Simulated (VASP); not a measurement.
A run of VASP 6.6.1:

Contents of POSCAR:

```
As
1.0
    1.8807968987      1.0858785957      3.5140619945
   -1.8807968987      1.0858785957      3.5140619945
    0.0000000000     -2.1717571915      3.5140619945
As
2
Direct
    0.2260000000      0.2260000000      0.2260000000
    0.7740000000      0.7740000000      0.7740000000
```

The input INCAR.step1:

```
ALGO = Normal ; EDIFF = 1E-4
ENCUT = 520 ; GGA = PE
ISMEAR = -1 ; LASPH = T
LCHARG = F ; LREAL = F
LWAVE = T ; NBANDS = 12
NELM = 60 ; PREC = Accurate
SIGMA = 0.05
```

File INCAR.step2:

```
ALGO = Normal ; EDIFF = 1E-6
ENCUT = 520 ; ISIF = 2
ISMEAR = -1 ; ISTART = 1
LASPH = T ; LCHARG = F
LMIXTAU = T ; LREAL = F
LWAVE = F ; METAGGA = R2SCAN
NBANDS = 12 ; NELM = 60
PREC = Accurate ; SIGMA = 0.05
```

File KPOINTS:

```
k-points
0
Gamma
  5 5 5
```

Potentials or basis: VASP PAW PBE potentials, release 64 (As).

Command:

```bash
$ cat potpaw_PBE.64/As/POTCAR > POTCAR
$ cp INCAR.step1 INCAR
$ mpirun -np 1 vasp_std > vasp.out
$ cp INCAR.step2 INCAR
$ mpirun -np 1 vasp_std > vasp.out
```

Hardware: 1 thread of Intel(R) Xeon(R) 6975P-C (Granite Rapids), on a shared host.

Problem. Estimate the wall time of this run.

Solution. It took 28 s on 1 thread of Intel(R) Xeon(R) 6975P-C (Granite Rapids), with other jobs on the host, peak memory 0.17 GiB. Counts: k points 19.
